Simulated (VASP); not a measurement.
# Al3Cu (P4/mmm) in VASP: vibrations by perturbation theory with PBEsol

Aim: the vibrations by perturbation theory of Al3Cu with PBEsol.

All numbers are computed with VASP 6.6.1; they aren't measurements. Logs are shortened: lines on timing, memory, paths and dates and some standing lists are left out, and cuts for length are marked.

### Step 1. The cell of the first run

The structure is tetragonal, space group P4/mmm (No. 123). Conventional cell: a = 2.632 Å, b = 2.632 Å, c = 7.146 Å, α = 90.00°, β = 90.00°, γ = 90.00°. Al (site symmetry 4/mmm) has 16 Al at 2.63 to 3.72 Å and 2 Cu at 3.57 Å within 3.8 Å. Within 3.3 Å of Al (site symmetry 4mm) lie 4 Cu at 2.47 Å and 9 Al at 2.63 to 3.25 Å. Cu (site symmetry 4/mmm) has 8 Al at 2.47 Å and 4 Cu at 2.63 Å within 3.3 Å.

### Step 2. Vibrations by perturbation theory, PBEsol

Input file INCAR:

```
SYSTEM = Al3Cu
ALGO = Normal
EDIFF = 1E-8
ENCUT = 520
GGA = PS
IBRION = 8
ISIF = 2
ISMEAR = -1
LASPH = .TRUE.
LCHARG = .FALSE.
LREAL = .FALSE.
LWAVE = .FALSE.
NBANDS = 18
NELM = 80
NSW = 1
PREC = Accurate
SIGMA = 0.15
```

Input file KPOINTS:

```
k-points
0
G
  16 16 6
  0 0 0
```

Input file POSCAR:

```
Al3Cu
1.0
    2.6316737151      0.0000000000      0.0000000000
    0.0000000000      2.6316737151      0.0000000000
    0.0000000000      0.0000000000      7.1455980653
Al Cu
3 1
Direct
    0.0000000000      0.0000000000      0.5000000000
    0.5000000000      0.5000000000      0.2276258685
    0.5000000000      0.5000000000      0.7723741315
    0.0000000000      0.0000000000      0.0000000000
```

Potentials or basis: VASP PAW PBE potentials, release 64 (Al, Cu).

On the command line:

```
> cat potpaw_PBE.64/Al/POTCAR potpaw_PBE.64/Cu/POTCAR > POTCAR
> mpirun -np 1 vasp_std > vasp.out
```

OUTCAR:

```text
SYSTEM = Al3Cu
   EDIFF = 1E-8
   ENCUT = 520
   GGA = PS
   IBRION = 8
   ISIF = 2
   ISMEAR = -1
   LASPH = .TRUE.
   LREAL = .FALSE.
   NELM = 80
   NSW = 1
   PREC = Accurate

 ion  position               nearest neighbor table
   1  0.000  0.000  0.500-   2 2.69   3 2.69   2 2.69   3 2.69   2 2.69   3 2.69   2 2.69   3 2.69

   2  0.500  0.500  0.228-   4 2.47   4 2.47   4 2.47   4 2.47   1 2.69   1 2.69   1 2.69   1 2.69
                             3 3.25
   3  0.500  0.500  0.772-   4 2.47   4 2.47   4 2.47   4 2.47   1 2.69   1 2.69   1 2.69   1 2.69
                             2 3.25
   4  0.000  0.000  0.000-   2 2.47   3 2.47   2 2.47   3 2.47   2 2.47   3 2.47   2 2.47   3 2.47

  LATTYP: Found a simple tetragonal cell.
 ALAT       =     2.6316737151
 C/A-ratio  =     2.7152294847

  Lattice vectors:

 A1 = (   2.6316737151,   0.0000000000,   0.0000000000)
 A2 = (   0.0000000000,   2.6316737151,   0.0000000000)
 A3 = (   0.0000000000,   0.0000000000,   7.1455980653)

Analysis of symmetry for initial positions (statically):
=====================================================================
 Subroutine PRICEL returns:
 Original cell was already a primitive cell.

 Routine SETGRP: Setting up the symmetry group for a
 simple tetragonal supercell.

 Subroutine GETGRP returns: Found 16 space group operations
 (whereof 16 operations were pure point group operations)
 out of a pool of 16 trial point group operations.

The static configuration has the point symmetry D_4h.

Analysis of symmetry for dynamics (positions and initial velocities):
=====================================================================
 Subroutine PRICEL returns:
 Original cell was already a primitive cell.

 Routine SETGRP: Setting up the symmetry group for a
 simple tetragonal supercell.

 Subroutine GETGRP returns: Found 16 space group operations
 (whereof 16 operations were pure point group operations)
 out of a pool of 16 trial point group operations.
[... 701 lines left out ...]

[... ionic steps 2 to 12 ...]

--------------------------------------- Ionic step       13  -------------------------------------------

------------------------ aborting loop because EDIFF is reached ----------------------------------------

[... ionic steps 14 to 14 ...]

--------------------------------------- Ionic step       15  -------------------------------------------

 Free energy of the ion-electron system (eV)
  ---------------------------------------------------
  ---------------------------------------------------
  free energy    TOTEN  =        -0.25625715 eV

  energy without entropy =       -0.25625715

------------------------ aborting loop because EDIFF is reached ----------------------------------------

 INTERNAL STRAIN TENSOR  FOR ION    4  DIRECTION 3   (eV/Angst):
 -----------------------------------------------------------------------------
    -0.00318  0.00000  0.00000
     0.00000 -0.00318  0.00000
     0.00000 -0.00000  0.02483

 INTERNAL STRAIN TENSOR FOR ION    4 for displacements in x,y,z  (eV/Angst):
          X           Y           Z          XY          YZ          ZX
  --------------------------------------------------------------------------------
  x     0.00000     0.00000     0.00000     0.00000     0.00000     0.00000
  y     0.00000     0.00000     0.00000     0.00000     0.00000     0.00000
  z     0.00000     0.00000     0.00000     0.00000     0.00000     0.00000

 SECOND DERIVATIVES (NOT SYMMETRIZED)
 ------------------------------------
               1X          1Y          1Z          2X          2Y          2Z          3X          3Y          3Z          4X          4Y          4Z
  1X    -3.285301    0.000000    0.000000    1.856321    0.000000    0.000000    1.856321    0.000000    0.000000   -0.427340    0.000000    0.000000
  1Y     0.000000   -3.285301    0.000000    0.000000    1.856321    0.000000    0.000000    1.856321    0.000000    0.000000   -0.427340    0.000000
  1Z     0.000000    0.000000   -9.640268    0.000000    0.000000    4.466584    0.000000   -0.000000    4.466584   -0.000000    0.000000    0.707101
  2X     1.854982    0.000000    0.000000   -5.100341    0.000000    0.000000    0.105097    0.000000    0.000000    3.140262    0.000000    0.000000
  2Y     0.000000    1.854982    0.000000    0.000000   -5.100341    0.000000    0.000000    0.105097    0.000000    0.000000    3.140262    0.000000
  2Z     0.000000    0.000000    4.471490    0.000000    0.000000  -10.054861    0.000000    0.000000    0.752902    0.000000    0.000000    4.830468
  3X     1.854982    0.000000    0.000000    0.105097    0.000000    0.000000   -5.100341    0.000000    0.000000    3.140262    0.000000    0.000000
  3Y     0.000000    1.854982    0.000000    0.000000    0.105097    0.000000    0.000000   -5.100341    0.000000    0.000000    3.140262    0.000000
  3Z     0.000000    0.000000    4.471490    0.000000    0.000000    0.752902    0.000000    0.000000  -10.054861    0.000000    0.000000    4.830468
  4X    -0.389635    0.000000    0.000000    3.173372    0.000000    0.000000    3.173372    0.000000    0.000000   -5.957109    0.000000    0.000000
  4Y     0.000000   -0.389635    0.000000    0.000000    3.173372    0.000000    0.000000    3.173372    0.000000    0.000000   -5.957109    0.000000
  4Z     0.000000   -0.000000    0.727991    0.000000    0.000000    4.842492    0.000000    0.000000    4.842492    0.000000   -0.000000  -10.412975

 Eigenvectors and eigenvalues of the dynamical matrix
 ----------------------------------------------------

   1 f  =   12.219733 THz    76.778845 2PiTHz  407.606407 cm-1    50.536731 meV
             X         Y         Z           dx          dy          dz
      0.000000  0.000000  3.572799    -0.000000   -0.000000   -0.649426
      1.315837  1.315837  1.626523     0.000000    0.000000    0.509922
      1.315837  1.315837  5.519075     0.000000    0.000000    0.509922
      0.000000  0.000000  0.000000    -0.000000   -0.000000   -0.241256
[... 71 lines left out ...]
  12 f/i=    0.031671 THz     0.198993 2PiTHz    1.056420 cm-1     0.130979 meV
             X         Y         Z           dx          dy          dz
      0.000000  0.000000  3.572799    -0.063418    0.431509    0.000000
      1.315837  1.315837  1.626523    -0.063012    0.428747    0.000000
      1.315837  1.315837  5.519075    -0.063012    0.428747    0.000000
      0.000000  0.000000  0.000000    -0.095813    0.651927    0.000000

--------------------------------------------------------------------------------------------------------

 ELASTIC MODULI CONTR FROM IONIC RELAXATION (kBar)
 Direction    XX          YY          ZZ          XY          YZ          ZX
 --------------------------------------------------------------------------------
 XX         -45.5361    -45.5361    -20.2914      0.0000      0.0000     -0.0000
 YY         -45.5361    -45.5361    -20.2914      0.0000      0.0000     -0.0000
 ZZ         -20.2914    -20.2914     -9.0421      0.0000      0.0000     -0.0000
 XY           0.0000      0.0000      0.0000      0.0000      0.0000      0.0000
 YZ           0.0000      0.0000      0.0000      0.0000    -57.7239     -0.0000
 ZX          -0.0000     -0.0000     -0.0000      0.0000     -0.0000    -46.7210
 --------------------------------------------------------------------------------
```

OSZICAR:

```text
N       E                     dE             d eps       ncg     rms          rms(c)
DAV:   1     0.775870488644E+02    0.77587E+02   -0.85488E+03  6546   0.122E+03
DAV:   2    -0.153058280887E+02   -0.92893E+02   -0.85871E+02  6684   0.225E+02
DAV:   3    -0.201677429545E+02   -0.48619E+01   -0.46897E+01  8808   0.563E+01
DAV:   4    -0.202760179525E+02   -0.10827E+00   -0.10788E+00  9414   0.716E+00
[... 113 lines left out ...]
RMM:  11    -0.256256909048E+00    0.26604E-06   -0.12435E-08 12165   0.181E-04    0.181E-05
RMM:  12    -0.256257097625E+00   -0.18858E-06   -0.12160E-08 11760   0.134E-04    0.105E-05
RMM:  13    -0.256257139268E+00   -0.41643E-07   -0.12758E-08 11730   0.120E-04    0.178E-06
RMM:  14    -0.256257155523E+00   -0.16255E-07   -0.11456E-08 12462   0.114E-04    0.181E-06
RMM:  15    -0.256257153021E+00    0.25016E-08   -0.11440E-08 11356   0.112E-04    0.483E-07
 Linear response finished
```

Wall time 13 min (1 thread of Intel Xeon 6975P-C (Granite Rapids), shared host); peak memory 0.85 GiB.

Results:

| Item | Value |
| --- | --- |
| Highest phonon frequency at Γ | 408 cm⁻¹ |

Phonon frequencies in cm⁻¹ (negative: imaginary):
```tsv
q point	frequencies
(0.000, 0.000, 0.000)	-1 -1 0 165 165 229 229 263 286 286 330 408
```

Caveat: the cell stands under pressure or tension, which shifts response properties.
